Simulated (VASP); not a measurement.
# Cr (Im-3m) in VASP: a series of runs, part 2 of 2

VASP 6.6.1. Earlier steps stand in the parts before.

### Step 3. Single point, PBEsol, collinear spin, antiferromagnetic start

File INCAR:

```
PREC = Accurate ; ENCUT = 500
EDIFF = 1E-6 ; ISMEAR = -1
SIGMA = 0.05 ; LREAL = False
LASPH = True ; NELM = 200
ALGO = Normal ; ISIF = 2
LWAVE = False ; LCHARG = False
ISPIN = 2 ; MAGMOM = 1.5 -1.5
LORBIT = 11 ; LMAXMIX = 4
GGA = PS ; NBANDS = 23
GGA_COMPAT = False
```

File KPOINTS:

```
regular mesh
0
Gamma
  9 9 9
```

File POSCAR:

```
Cr
1.0
    2.8147525001      0.0000000000      0.0000000000
    0.0000000000      2.8147525001      0.0000000000
    0.0000000000      0.0000000000      2.8147525001
Cr
2
Direct
    0.0000000000      0.0000000000      0.0000000000
    0.5000000000      0.5000000000      0.5000000000
```

Potentials or basis: VASP PAW PBE potentials, release 64 (Cr_pv).

Command:

```bash
cat potpaw_PBE.64/Cr_pv/POTCAR > POTCAR
mpirun -np 1 vasp_std > vasp.out
```

Run time: 69 s. Hardware: 1 thread of AMD EPYC (Zen 3), shared host; peak memory 0.13 GiB.

Results (log left out):

| Item | Value |
| --- | --- |
| Free energy | -20.4856 eV |
| Pressure | 0.6 GPa |
| Band gap on the k mesh | zero (filled and empty bands overlap) |
| Net moment | 0.00 μB per cell |
| Site moments | Cr +0.58, -0.58 μB |
| Valence electrons inside the program's atomic spheres | Cr 11.14 |

Levels at points of the mesh, in eV from the Fermi level:
Spin up:
```
           k point  band 8  band 9  band 10  band 11  band 12  band 13  band 14  band 15  band 16  band 17
(0.00, 0.00, 0.00)   -4.55   -4.55    -0.94    -0.94    -0.94     1.21     1.21     2.67     2.67     2.67
```
Spin down:
```tsv
k point	band 9	band 10	band 11	band 12	band 13	band 14	band 15	band 16
(0.00, 0.00, 0.00)	-4.55	-0.94	-0.94	-0.94	1.21	1.21	2.67	2.67
```

Caveat: an empty level that is flat over the whole mesh can mark a ghost state of the potentials, or a narrow d or f band; the antiferromagnetic order is the one typed at the start, and another may lie lower; the PAW data sets were made with another functional, which shifts forces and pressure a little.

### Step 4. Relaxation of cell and atoms, PBEsol, collinear spin, antiferromagnetic start

This run uses another cell than the first one, of 11.33 Å³/atom.

File INCAR:

```
ALGO = Normal ; EDIFF = 1E-7
EDIFFG = -0.01 ; ENCUT = 500
GGA = PS ; GGA_COMPAT = F
IBRION = 2 ; ISIF = 3
ISMEAR = -1 ; ISPIN = 2
LASPH = T ; LCHARG = F
LMAXMIX = 4 ; LORBIT = 11
LREAL = F ; LWAVE = F
MAGMOM = 1.5 -1.5 ; NELM = 200
NELMIN = 4 ; NSW = 100
PREC = Accurate ; SIGMA = 0.05
```

File KPOINTS:

```
k-points
0
Gamma
  9 9 9
```

File POSCAR:

```
Cr
1.0
    2.8300000000      0.0000000000      0.0000000000
    0.0000000000      2.8300000000      0.0000000000
    0.0000000000      0.0000000000      2.8300000000
Cr
2
Direct
    0.0000000000      0.0000000000      0.0000000000
    0.5000000000      0.5000000000      0.5000000000
```

Potentials or basis: VASP PAW PBE potentials, release 64 (Cr_pv).

Command:

```bash
cat potpaw_PBE.64/Cr_pv/POTCAR > POTCAR
mpirun -np 1 vasp_std > vasp.out
```

OUTCAR:

```text
EDIFF = 1E-7
   EDIFFG = -0.01
   ENCUT = 500
   GGA = PS
   IBRION = 2
   ISIF = 3
   ISMEAR = -1
   ISPIN = 2
   LASPH = T
   LORBIT = 11
   LREAL = F
   NELM = 200
   NELMIN = 4
   NSW = 100
   PREC = Accurate

 ion  position               nearest neighbor table
   1  0.000  0.000  0.000-   2 2.45   2 2.45   2 2.45   2 2.45   2 2.45   2 2.45   2 2.45   2 2.45

   2  0.500  0.500  0.500-   1 2.45   1 2.45   1 2.45   1 2.45   1 2.45   1 2.45   1 2.45   1 2.45

  LATTYP: Found a simple cubic cell.
 ALAT       =     2.8300000000

  Lattice vectors:

 A1 = (   2.8300000000,   0.0000000000,   0.0000000000)
 A2 = (   0.0000000000,   2.8300000000,   0.0000000000)
 A3 = (   0.0000000000,   0.0000000000,   2.8300000000)

Analysis of symmetry for initial positions (statically):
=====================================================================
 Subroutine PRICEL returns following result:

  LATTYP: Found a body centered cubic cell.
 ALAT       =     2.8300000000
[... 12 lines left out ...]
 Subroutine GETGRP returns: Found 48 space group operations
 (whereof 48 operations were pure point group operations)
 out of a pool of 48 trial point group operations.

The static configuration has the point symmetry O_h .

Analysis of symmetry for dynamics (positions and initial velocities):
=====================================================================
 Subroutine PRICEL returns following result:

  LATTYP: Found a body centered cubic cell.
 ALAT       =     2.8300000000
[... 198 lines left out ...]
  in kB      -31.4963277    -31.4963277    -31.4963277     -0.0000000      0.0000000     -0.0000000
  external PRESSURE =     -31.4963277 kB  Pullay stress =       0.0000000 kB
[... 63 lines left out ...]
 number of electron      24.0000014 magnetization       0.0000000

 number of electron      24.0000014 magnetization      -0.0000000

 Free energy of the ion-electron system (eV)
  ---------------------------------------------------
  ext. energy  EPLUGINS =         0.00000000
  ---------------------------------------------------
  free energy    TOTEN  =       -20.48604406 eV

  energy without entropy =      -20.47486988  energy(sigma->0) =      -20.48045697

 E-fermi :  11.2941     XC(G=0): -14.0204

 val. band max:       11.2772923254   @ k =   0.4444   0.1111   0.1111
 cond. band min:      11.3064432356   @ k =   0.4444   0.0000   0.0000
 fundamental gap:      0.0291509102
 Fermi energy:        11.2940966684

 spin component 1

 k-point     1 :       0.0000    0.0000    0.0000
  band No.  band energies     occupation
      1     -31.9967      1.00000
      2     -31.9967      1.00000
      3     -31.9967      1.00000
      4     -31.0743      1.00000
      5     -31.0743      1.00000
      6     -31.0743      1.00000
[... 435 lines left out ...]
      5     -31.1810      1.00000
      6     -31.1359      1.00000
[... 8 lines left out ...]
     15      12.9766      0.00000
     16      13.5579      0.00000

 [... further k-points ...]

 spin component 2

 k-point     1 :       0.0000    0.0000    0.0000
  band No.  band energies     occupation
      1     -31.9967      1.00000
      2     -31.9967      1.00000
      3     -31.9967      1.00000
      4     -31.0743      1.00000
      5     -31.0743      1.00000
      6     -31.0743      1.00000
[... 476 lines left out ...]
  FREE ENERGIE OF THE ION-ELECTRON SYSTEM (eV)
  ---------------------------------------------------
  free  energy   TOTEN  =       -20.4860440623 eV

  energy  without entropy=      -20.4748698847  energy(sigma->0) =      -20.48045697

 reached required accuracy - stopping structural energy minimisation

 total charge

# of ion       s       p       d       tot
------------------------------------------
    1        0.442   6.426   4.262  11.131
    2        0.442   6.426   4.262  11.131
--------------------------------------------------
tot          0.884  12.852   8.525  22.261

 magnetization (x)

# of ion       s       p       d       tot
------------------------------------------
    1        0.006   0.002   0.592   0.600
    2       -0.006  -0.002  -0.592  -0.600
--------------------------------------------------
tot          0.000   0.000  -0.000  -0.000
```

OSZICAR:

```text
N       E                     dE             d eps       ncg     rms          rms(c)
DAV:   1     0.225661844621E+03    0.22566E+03   -0.14086E+04  2248   0.180E+03
DAV:   2    -0.160852423385E+02   -0.24175E+03   -0.24016E+03  2376   0.497E+02
DAV:   3    -0.237978898715E+02   -0.77126E+01   -0.76673E+01  2888   0.102E+02
DAV:   4    -0.238957773096E+02   -0.97887E-01   -0.97809E-01  2656   0.117E+01
[... 43 lines left out ...]
DAV:  11    -0.204860429740E+02   -0.44486E-05   -0.64971E-05  2664   0.105E-01    0.695E-03
DAV:  12    -0.204860435979E+02   -0.62389E-06   -0.12829E-05  2928   0.272E-02    0.181E-03
DAV:  13    -0.204860439496E+02   -0.35173E-06   -0.72894E-06  2912   0.192E-02    0.356E-03
DAV:  14    -0.204860440389E+02   -0.89251E-07   -0.11030E-06  2312   0.120E-02    0.726E-04
DAV:  15    -0.204860440623E+02   -0.23452E-07   -0.21915E-07  1440   0.346E-03
   3 F= -.20486044E+02 E0= -.20480457E+02  d E =-.307066E-02  mag=    -0.0000
```

Wall time 98 s (1 thread of AMD EPYC (Zen 3), shared host); peak memory 0.13 GiB.

Results:

- Free energy: -20.4860 eV
- Relaxed volume: 11.18 Å³/atom
- Relaxed cell: a = 2.817 Å, b = 2.817 Å, c = 2.817 Å, α = 90.00°, β = 90.00°, γ = 90.00°
- Space group after relaxing (to 0.1 Å): Im-3m (No. 229)
- Energy gained by relaxing: 1.5 meV/atom
- Ionic steps: 3
- Pressure after relaxing: 0.0 GPa
- Band gap on the k mesh: zero (filled and empty bands overlap)
- Net moment: 0.00 μB per cell
- Site moments: Cr +0.60, -0.60 μB
- Valence electrons inside the program's atomic spheres: Cr 11.13

The path:
```
step  energy change (eV)  largest force (eV/Å)  pressure (GPa)  volume (Å³)
   1              0.0000                0.0000           -3.15        22.67
   2              0.0027                0.0000            4.58        21.94
   3             -0.0031                0.0000            0.00        22.36
```

Final structure:
```
CELL_PARAMETERS angstrom
2.81707 0.00000 0.00000
0.00000 2.81707 0.00000
0.00000 0.00000 2.81707
ATOMIC_POSITIONS crystal
Cr 0.00000 0.00000 0.00000
Cr 0.50000 0.50000 0.50000
```

Levels at points of the mesh, in eV from the Fermi level:
Spin up:
```csv
k point,band 10,band 11,band 12,band 13,band 14,band 15
"(0.00, 0.00, 0.00)",-0.93,-0.93,-0.93,1.21,1.21,2.66
```
Spin down:
```
           k point  band 8  band 9  band 10  band 11  band 12  band 13  band 14  band 15  band 16
(0.00, 0.00, 0.00)   -4.53   -4.53    -0.93    -0.93    -0.93     1.21     1.21     2.66     2.66
```

Caveat: the antiferromagnetic order is the one typed at the start, and another may lie lower; the PAW data sets were made with another functional, which shifts forces and pressure a little.

### Step 5. Summary

| task | level | cell | gap on the mesh (eV) | pressure (GPa) | moment (μB) |
| --- | --- | --- | --- | --- | --- |
| single point | PBE | a = 2.815 Å, 2 atoms | none | 11.6 | 0.00 |
| single point | PBEsol | a = 2.815 Å, 2 atoms | none | 0.6 | 0.00 |
| relaxation of cell and atoms | PBEsol | relaxed from a = 2.830 Å, 2 atoms | none | 0.0 | 0.00 |

Alike in all rows: potentials or basis VASP PAW PBE potentials, release 64 (Cr_pv); spin collinear, antiferromagnetic start; k mesh 9 × 9 × 9; cutoff (eV) 500; smearing fermi-dirac 0.05 eV.

Caveats: the antiferromagnetic order is the one typed at the start, and another may lie lower; an empty level that is flat over the whole mesh can mark a ghost state of the potentials, or a narrow d or f band (at least some runs); the PAW data sets were made with another functional, which shifts forces and pressure a little (at least some runs); the cell stands under pressure (at least some runs).

Total energies depend on the potentials used, so only differences within one code and one set of settings carry meaning.

The gap in the log of VASP goes by the Fermi energy; the results here count the filled bands.